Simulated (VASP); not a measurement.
MnS:

```xyz
2
Lattice="0.0000 2.6388 2.6388 2.6388 0.0000 2.6388 2.6388 2.6388 0.0000" Properties=species:S:1:pos:R:3 pbc="T T T"
Mn    0.0000    0.0000    0.0000
S     2.6388    2.6388    2.6388
```

Base run:

```yaml
Program: VASP 6.6.1
Functional: RPBE
Potentials_or_basis: VASP PAW PBE potentials, release 64 (Mn_pv, S)
Cutoff: 520 eV
k_mesh: 9 × 9 × 9
Occupations: fermi-dirac, width 0.05 eV
Spin: collinear spin, ferromagnetic start
Starting_moments: "[4.0, 0.0] μB"
```

Its results: pressure -1.6 GPa; net moment 4.84 μB per cell; site moments Mn +4.36; S +0.11 μB.

**Question.** The run is repeated on the same cell with these changes: functional from RPBE to LDA; potentials or basis from VASP PAW PBE potentials, release 64 (Mn_pv, S) to VASP PAW LDA potentials, release 64 (Mn_pv, S). What comes out?

**Answer.** Pressure -13.2 GPa; net moment 4.62 μB per cell; site moments Mn +4.16; S +0.10 μB.

Caveats: a cell with one magnetic atom can't hold antiferromagnetic order, which such compounds often take; the PAW data sets were made with another functional, which shifts forces and pressure a little (at least some runs); the cell stands under tension (at least some runs).

Wall times with 2 atoms in the input: LDA single point, 74 s; RPBE single point, 1.7 min. They ran on one MPI rank of virtual AMD Turin. Launch command: `mpirun -np 1 vasp_std > vasp.out`. Each time covers all that its run computed. The hosts were shared with other jobs.
